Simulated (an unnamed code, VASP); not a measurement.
**Nb3Sn in VASP and in the unnamed code**

Contents of INCAR:

```
ALGO = All
EDIFF = 1E-6
ENCUT = 590
GGA = PE
GGA_COMPAT = F
ISEARCH = 1
ISIF = 2
ISMEAR = 0
KPAR = 4
LASPH = T
LCHARG = T
LREAL = F
LVHAR = T
LWAVE = F
NBANDS = 63
NELM = 300
PREC = Accurate
SIGMA = 0.05
```

File KPOINTS:

```
k-points
0
Gamma
  6 6 6
```

File POSCAR:

```
Nb3Sn
1.0
    5.3182711981      0.0000000000      0.0000000000
    0.0000000000      5.3182711981      0.0000000000
    0.0000000000      0.0000000000      5.3182711981
Nb Sn
6 2
Direct
    0.2500000000      0.0000000000      0.5000000000
    0.5000000000      0.7500000000      0.0000000000
    0.7500000000      0.0000000000      0.5000000000
    0.5000000000      0.2500000000      0.0000000000
    0.0000000000      0.5000000000      0.7500000000
    0.0000000000      0.5000000000      0.2500000000
    0.0000000000      0.0000000000      0.0000000000
    0.5000000000      0.5000000000      0.5000000000
```

Input for the unnamed code:

```yaml
crystal:
  lattice:
    - [5.3182711981, 0.0, 0.0]
    - [0.0, 5.3182711981, 0.0]
    - [0.0, 0.0, 5.3182711981]
  atoms:
    - { symbol: Nb, position: [0.25, 0.0, 0.5] }
    - { symbol: Nb, position: [0.5, 0.75, 0.0] }
    - { symbol: Nb, position: [0.75, 0.0, 0.5] }
    - { symbol: Nb, position: [0.5, 0.25, 0.0] }
    - { symbol: Nb, position: [0.0, 0.5, 0.75] }
    - { symbol: Nb, position: [0.0, 0.5, 0.25] }
    - { symbol: Sn, position: [0.0, 0.0, 0.0] }
    - { symbol: Sn, position: [0.5, 0.5, 0.5] }
basis:
  ecutwfc: 420
  ecutrho_ratio: 4
kpoints:
  mp_grid: { grid: [6, 6, 6] }
hamiltonian:
  xc: pbe
scf:
  occupations: { method: gaussian, width: 0.05 }
output:
  forces: true
  stress: true
  eigenvalues: true
```

Alike in both runs: task single point; functional PBE; k mesh 6 × 6 × 6; occupations gaussian, width 0.05 eV; no spin polarisation.

```csv
,VASP,unnamed code
version,VASP 6.6.1,unnamed code
potentials or method,"VASP PAW PBE potentials, release 64 (Nb_sv, Sn_d)","scalar-relativistic, plane waves, PAW"
plane-wave cutoff (eV),590,420
valence electrons in the cell,106,106
```

```csv
,VASP,unnamed code,unnamed code less VASP
gap on the k mesh at the Fermi level (eV),none,none,-
pressure (GPa),-0.2,0.0,+0.21
```

A gap of «none» marks a metal or a gap that the smearing closes.

Cost of the runs:

- unnamed code: 6.2 s of wall time on 4 threads of an Intel Xeon at 2.5 GHz (Skylake/Cascade Lake), started by `dft run input.yaml --threads 4 --pin off --max-ram 10240MiB --backend cpu --events-out ev --progress --plain --runs-dir out`.

Each run was timed once on a host shared with other jobs, which can slow it. A time includes anything else that the run computed. The unnamed code was a development build.
